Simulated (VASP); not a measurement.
Crystal: Br.

```
Br
1.0
     3.33000    0.00000    0.00000
    -1.66500    2.88386    0.00000
     0.00000    0.00000    5.43789
Br
2
Direct
  0.33333 0.66667 0.25000
  0.66667 0.33333 0.75000
```

- Program: VASP 6.6.1
- Task: relaxation of cell and atoms
- Functional: PBE
- Potentials or basis: VASP PAW PBE potentials, release 64 (Br)
- Cutoff: 600 eV
- k mesh: 15 × 15 × 8
- Occupations: methfessel-paxton, width 0.02 eV
- Spin: no spin polarisation

At the start: pressure 0.6 GPa; volume 26.11 Å³/atom.

How do energy, volume and symmetry change on relaxing?

Over 27 steps the energy falls by 188.2 meV/atom and the volume is 28.70 Å³/atom (+9.9 %); space group P6_3/mmc (No. 194, to 0.1 Å) before and after.

Step by step:
| step | energy change (eV) | largest force (eV/Å) | pressure (GPa) | volume (Å³) |
| --- | --- | --- | --- | --- |
| 1 | 0.0000 | 0.0000 | 0.62 | 52.22 |
| 2 | -0.0023 | 0.0000 | 0.18 | 52.99 |
| 3 | -0.0028 | 0.0000 | -0.05 | 53.43 |
| 4 | -0.0028 | 0.0000 | -0.06 | 53.52 |
| 5 | -0.0027 | 0.0000 | -0.17 | 53.68 |
| 6 | -0.0028 | 0.0000 | -0.11 | 53.57 |
| 7 | -0.0039 | 0.0000 | -0.14 | 53.60 |
| 8 | -0.0127 | 0.0000 | -0.21 | 53.70 |
| 9 | -0.0491 | 0.0000 | -0.33 | 53.85 |
| 10 | -0.1582 | 0.0000 | -0.37 | 54.01 |
| 11 | -0.3388 | 0.0000 | 0.93 | 53.67 |
| 12 | -0.0024 | 0.0000 | 8.99 | 50.07 |
| 13 | -0.2998 | 0.0000 | 4.03 | 52.56 |
| 14 | -0.3517 | 0.0000 | 2.22 | 53.23 |
| 15 | -0.3534 | 0.0000 | 2.06 | 53.29 |
| 16 | -0.3535 | 0.0000 | 2.06 | 53.31 |
| 17 | -0.3539 | 0.0000 | 2.08 | 53.37 |
| 18 | -0.3542 | 0.0000 | 2.12 | 53.48 |
| 19 | -0.3539 | 0.0000 | 2.19 | 53.71 |
| 20 | -0.3542 | 0.0000 | 2.14 | 53.57 |
| 21 | -0.3549 | 0.0000 | 2.11 | 53.62 |
| 22 | -0.3568 | 0.0000 | 2.00 | 53.78 |
| 23 | -0.3603 | 0.0000 | 1.80 | 54.09 |
| 24 | -0.3661 | 0.0000 | 1.40 | 54.73 |
| 25 | -0.3738 | 0.0000 | 0.68 | 56.02 |
| 26 | -0.3741 | 0.0000 | -0.54 | 58.65 |
| 27 | -0.3763 | 0.0000 | 0.00 | 57.40 |

Final structure:
```
CELL_PARAMETERS angstrom
3.93226 0.00000 0.00000
-1.96613 3.40544 0.00000
0.00000 0.00000 4.28632
ATOMIC_POSITIONS crystal
Br 0.33333 0.66667 0.25000
Br 0.66667 0.33333 0.75000
```

Caveat: a cell axis changed by over 15 % at a fixed basis, so the end point is rough.

The PBE cell relaxation behind this (2 atoms in its input) took 8.7 min on one MPI rank of AMD EPYC 9R45 (Zen 5). Command: `mpirun -np 1 vasp_std > vasp.out`. The host was shared, so the time is rough.
